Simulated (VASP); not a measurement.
# ZrO2 (Fm-3m) in VASP: single point with PBE+D3(BJ)

Aim: the single point of ZrO2 with PBE+D3(BJ).

Program: VASP 6.6.1. These are calculated values, not measurements. Logs are shortened: lines on timing, memory, paths and dates and some standing lists are left out, and cuts for length are marked.

## 1. The cell of the first run

Symmetry: Fm-3m, No. 225, cubic system. Conventional cell: a = 5.088 Å, b = 5.088 Å, c = 5.088 Å, α = 90.00°, β = 90.00°, γ = 90.00°. Within 2.9 Å of Zr (site symmetry m-3m) lie 8 O at 2.20 Å. O (site symmetry -43m) has 4 Zr at 2.20 Å and 6 O at 2.54 Å within 2.9 Å.

## 2. Single point, PBE+D3(BJ)

Contents of INCAR:

```
PREC     = Accurate       # precision mode
ENCUT    = 600            # plane-wave cutoff, eV
EDIFF    = 1E-6           # SCF threshold, eV
ISMEAR   = 0              # smearing method
SIGMA    = 0.02           # smearing width, eV
LREAL    = F              # projectors in reciprocal space
LASPH    = T              # aspherical terms in the spheres
NELM     = 120            # most SCF steps
ALGO     = Normal         # electronic algorithm
ISIF     = 2              # what is computed and relaxed
LWAVE    = F              # write WAVECAR
LCHARG   = T              # write CHGCAR
GGA      = PE             # functional
IVDW     = 12             # dispersion correction
LELF     = T              # ELF
LVHAR    = T            
NBANDS   = 19             # bands
GGA_COMPAT= F
```

Contents of KPOINTS:

```
Automatic mesh
0
Gamma
  8 8 8
```

Contents of POSCAR:

```
ZrO2
1.0
    0.0000000000      2.5437752520      2.5437752520
    2.5437752520      0.0000000000      2.5437752520
    2.5437752520      2.5437752520      0.0000000000
Zr O
1 2
Direct
    0.0000000000      0.0000000000      0.0000000000
    0.2500000000      0.2500000000      0.2500000000
    0.7500000000      0.7500000000      0.7500000000
```

Potentials or basis: VASP PAW PBE potentials, release 64 (Zr_sv, O).

Run with:

```console
$ cat potpaw_PBE.64/Zr_sv/POTCAR potpaw_PBE.64/O/POTCAR > POTCAR
$ mpirun -np 1 vasp_std > vasp.out
```

OUTCAR:

```text
PREC = Accurate
   ENCUT = 600
   EDIFF = 1E-6
   ISMEAR = 0
   LREAL = F
   LASPH = T
   NELM = 120
   ISIF = 2
   GGA = PE
   IVDW = 12
 IVDW          = 12

 ion  position               nearest neighbor table
   1  0.000  0.000  0.000-   3 2.20   3 2.20   3 2.20   2 2.20   3 2.20   2 2.20   2 2.20   2 2.20

   2  0.250  0.250  0.250-   1 2.20   1 2.20   1 2.20   1 2.20
   3  0.750  0.750  0.750-   1 2.20   1 2.20   1 2.20   1 2.20

  LATTYP: Found a face centered cubic cell.
 ALAT       =     5.0875505040

  Lattice vectors:

 A1 = (   0.0000000000,   2.5437752520,   2.5437752520)
 A2 = (   2.5437752520,   0.0000000000,   2.5437752520)
 A3 = (   2.5437752520,   2.5437752520,   0.0000000000)

Analysis of symmetry for initial positions (statically):
=====================================================================
 Subroutine PRICEL returns:
 Original cell was already a primitive cell.

 Routine SETGRP: Setting up the symmetry group for a
 face centered cubic supercell.

 Subroutine GETGRP returns: Found 48 space group operations
 (whereof 48 operations were pure point group operations)
 out of a pool of 48 trial point group operations.

The static configuration has the point symmetry O_h .

Analysis of symmetry for dynamics (positions and initial velocities):
=====================================================================
 Subroutine PRICEL returns:
 Original cell was already a primitive cell.

 Routine SETGRP: Setting up the symmetry group for a
 face centered cubic supercell.

 Subroutine GETGRP returns: Found 48 space group operations
 (whereof 48 operations were pure point group operations)
 out of a pool of 48 trial point group operations.

The dynamic configuration has the point symmetry O_h .

 Subroutine INISYM returns: Found 48 space group operations
 (whereof 48 operations are pure point group operations),
 and found     1 'primitive' translations

----------------------------------------------------------------------------------------

                                     Primitive cell

  volume of cell :      32.9205

  direct lattice vectors                    reciprocal lattice vectors
     0.000000000  2.543775252  2.543775252    -0.196558245  0.196558245  0.196558245
[... 84 lines left out ...]
   LSORBIT =      F    spin-orbit coupling
   LASPH  =      T    aspherical Exc in radial PAW
   ENCUT  =  600.0 eV  44.10 Ry    6.64 a.u.   7.18  7.18  7.18*2*pi/ulx,y,z
   NELM   =    120;   NELMIN=  2; NELMDL= -5     # of ELM steps
   EDIFF  = 0.1E-05   stopping-criterion for ELM
   LREAL  =      F    real-space projection
   EDIFFG = 0.1E-04   stopping-criterion for IOM
   NSW    =      0    number of steps for IOM
   IBRION =     -1    ionic relax: 0-MD 1-quasi-New 2-CG
   NFREE  =      0    steps in history (QN), initial steepest desc. (CG)
   ISIF   =      2    stress and relaxation
   ISYM   =      2    0-nonsym 1-usesym 2-fastsym
   POTIM  = 0.5000    time-step for ionic-motion
   TEBEG  =    0.0;   TEEND  =   0.0 temperature during run
   PSTRESS=    0.0 pullay stress
   NELECT =      24.0000    total number of electrons
   NUPDOWN=      -1.0000    fix difference up-down
   EMIN   =  10.00;   EMAX   =-10.00  energy-range for DOS
   EFERMI =   0.00;   METHOD = LEGACY
   ISMEAR =     0;   SIGMA  =   0.02  broadening in eV -4-tet -1-fermi 0-gaus
   EFERMI_NEDOS =   21; number of points for ismear=-14 and -15
   IALGO  =     38    algorithm
   IMIX   =      4    mixing-type and parameters
     AMIX     =   0.40;   BMIX     =  1.00
     AMIX_MAG =   1.60;   BMIX_MAG =  1.00
  volume/ion in A,a.u.               =      10.97        74.05
  Fermi-wavevector in a.u.,A,eV,Ry     =   1.473409  2.784338 29.537332  2.170933
  Thomas-Fermi vector in A             =   2.588305
   LORBIT       =      0    0 simple, 1 ext, 2 COOP (PROOUT), +10 PAW based schemes
   GGA     = PE    functional components
   LHFCALC =     F    Hartree Fock is set to
   AEXX    =    0.0000 exact exchange contribution
   IVDW    =    12    specifies the selected vdW correction
   LEPSILON=     F    determine dielectric tensor
   LRPA    =     F    only Hartree local field effects (RPA)
 non-spin polarized calculation
 Gauss-broadening in eV      SIGMA  =   0.02
  energy-cutoff  :      600.00
  volume of cell :       32.92
 maximum number of plane-waves:      1121
 NGX is ok and might be reduce to    30
   NGX = 15   NGY = 15   NGZ = 15

 number of electron      23.9999995 magnetization

 Free energy of the ion-electron system (eV)
  ---------------------------------------------------
  ext. energy  EPLUGINS =         0.00000000
  ---------------------------------------------------
  free energy    TOTEN  =       -28.56450816 eV

  energy without entropy =      -28.56450816  energy(sigma->0) =      -28.56450816

 E-fermi :   7.4495     XC(G=0): -11.7903

 val. band max:        7.2378691436   @ k =   0.5000   0.5000   0.0000
 cond. band min:      10.5959659765   @ k =   0.0000   0.0000   0.0000
 fundamental gap:      3.3580968329
 Fermi energy:         7.4495265582

 k-point     1 :       0.0000    0.0000    0.0000
  band No.  band energies     occupation
      1     -40.8429      2.00000
      2     -18.6634      2.00000
      3     -18.6634      2.00000
      4     -18.6634      2.00000
      5     -10.9648      2.00000
      6      -8.4027      2.00000
[... 505 lines left out ...]
      6      -8.9888      2.00000
[... 11 lines left out ...]
     18      17.9174      0.00000
     19      21.8424      0.00000

 [... further k-points ...]

------------------------ aborting loop because EDIFF is reached ----------------------------------------

 Edisp (eV)   -0.80223

 E8    (eV) :    -0.3429

  FORCE on cell =-STRESS in cart. coord.  units (eV):
  Direction    XX          YY          ZZ          XY          YZ          ZX
  --------------------------------------------------------------------------------------
  -------------------------------------------------------------------------------------
  Total       0.01823     0.01823     0.01823     0.00000     0.00000     0.00000
  in kB       0.88704     0.88704     0.88704     0.00000     0.00000     0.00000
  external pressure =        0.89 kB  Pullay stress =        0.00 kB

 VOLUME and BASIS-vectors are now :
 -----------------------------------------------------------------------------
  energy-cutoff  :      600.00
  volume of cell :       32.92
      direct lattice vectors                 reciprocal lattice vectors
     0.000000000  2.543775252  2.543775252    -0.196558245  0.196558245  0.196558245
     2.543775252  0.000000000  2.543775252     0.196558245 -0.196558245  0.196558245
     2.543775252  2.543775252  0.000000000     0.196558245  0.196558245 -0.196558245

 POSITION                                       TOTAL-FORCE (eV/Angst)
 -----------------------------------------------------------------------------------
      0.00000      0.00000      0.00000         0.000000     -0.000000      0.000000
      1.27189      1.27189      1.27189         0.000000     -0.000000      0.000000
      3.81566      3.81566      3.81566        -0.000000      0.000000     -0.000000
 -----------------------------------------------------------------------------------
    total drift:                                0.000000     -0.000000      0.000000

  FREE ENERGIE OF THE ION-ELECTRON SYSTEM (eV)
  ---------------------------------------------------
  free  energy   TOTEN  =       -29.3667387176 eV

  energy  without entropy=      -29.3667387176  energy(sigma->0) =      -29.36673872
```

stdout:

```text
POSCAR found type information on POSCAR ZrO
 POSCAR found :  2 types and       3 ions
 scaLAPACK will be used
 LDA part: xc-table for (Slater+PW92), standard interpolation
 POSCAR, INCAR and KPOINTS ok, starting setup
 FFT: planning ... GRIDC
 FFT: planning ... GRID_SOFT
 FFT: planning ... GRID
 WAVECAR not read
 entering main loop
```

Run time: 45 s. Hardware: 1 thread of Intel Xeon 8259CL, shared host; peak memory 0.19 GiB.

What came out:

| Quantity | Value |
| --- | --- |
| Free energy | -29.3667 eV |
| Pressure | 0.1 GPa |
| Band gap on the k mesh | 3.36 eV (least direct gap 3.80 eV) |
| Dispersion energy per atom | -0.267 eV |
